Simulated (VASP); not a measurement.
Write the native input for VASP 6.6.1 that does the following.

* Task: single point
* Functional: PBEsol
* Potentials or basis: VASP PAW PBE potentials, release 64 (Li_sv, Ta_sv_GW, O)
* Cutoff: 880 eV
* k mesh: 10 × 10 × 10
* Occupations: gaussian, width 0.05 eV
* Spin: no spin polarisation
* Dipole correction: no
* Further INCAR settings: ALGO = Normal; EDIFF = 1e-06; NBANDS = 33

The structure of Li3TaO4 lies in POSCAR:

```
Li3TaO4
1.0
   -2.0422644308      2.0422644308      4.2529592940
    2.0422644308     -2.0422644308      4.2529592940
    2.0422644308      2.0422644308     -4.2529592940
Li Ta O
3 1 4
Direct
    0.5267460825      0.5267460825      0.0000000000
    0.2522589647      0.7522589647      0.5000000000
    0.7522589647      0.2522589647      0.5000000000
   -0.0006580709     -0.0006580709      0.0000000000
   -0.0003340163      0.4996659837      0.5000000000
    0.7715339117      0.7715339117      0.0000000000
    0.4996659837     -0.0003340163      0.5000000000
    0.2230152563      0.2230152563      0.0000000000
```

This cell differs from its parent crystal: atoms displaced along a vibrational mode.

These files were run (other wordings do the same):

INCAR

```
SYSTEM = Li3TaO4
PREC     = Accurate       ! precision mode
ENCUT    = 880            ! plane-wave cutoff, eV
EDIFF    = 1E-6           ! SCF threshold, eV
ISMEAR   = 0              ! smearing method
SIGMA    = 0.05           ! smearing width, eV
LREAL    = .FALSE.        ! projectors in reciprocal space
LASPH    = .TRUE.         ! aspherical terms in the spheres
NELM     = 120            ! most SCF steps
ALGO     = Normal         ! electronic algorithm
ISIF     = 2              ! what is computed and relaxed
LWAVE    = .FALSE.        ! write WAVECAR
LCHARG   = .FALSE.        ! write CHGCAR
GGA      = PS             ! functional
NBANDS   = 33             ! bands
GGA_COMPAT= .FALSE.
```

KPOINTS

```
regular mesh
0
G
  10 10 10
  0 0 0
```

Potentials or basis: VASP PAW PBE potentials, release 64 (Li_sv, Ta_sv_GW, O).

The run is started by

```bash
$ cat potpaw_PBE.64/Li_sv/POTCAR potpaw_PBE.64/Ta_sv_GW/POTCAR potpaw_PBE.64/O/POTCAR > POTCAR
$ mpirun -np 1 vasp_std > vasp.out
```

It gave:

```yaml
Pressure: 0.6 GPa
Largest_force: 0.130 eV/Å
Band_gap_on_the_k_mesh: 1.61 eV (least direct gap 1.68 eV)
```

Caveat: the cell differs from its parent crystal (atoms displaced along a vibrational mode); the PAW data sets were made with another functional, which shifts forces and pressure a little; spin-orbit coupling is left out, which moves the levels of the heavy elements.

It took 40 min on 1 thread of Intel(R) Xeon(R) Platinum 8259CL CPU @ 2.50GHz (Skylake/Cascade Lake), on a shared host, peak memory 0.69 GiB.
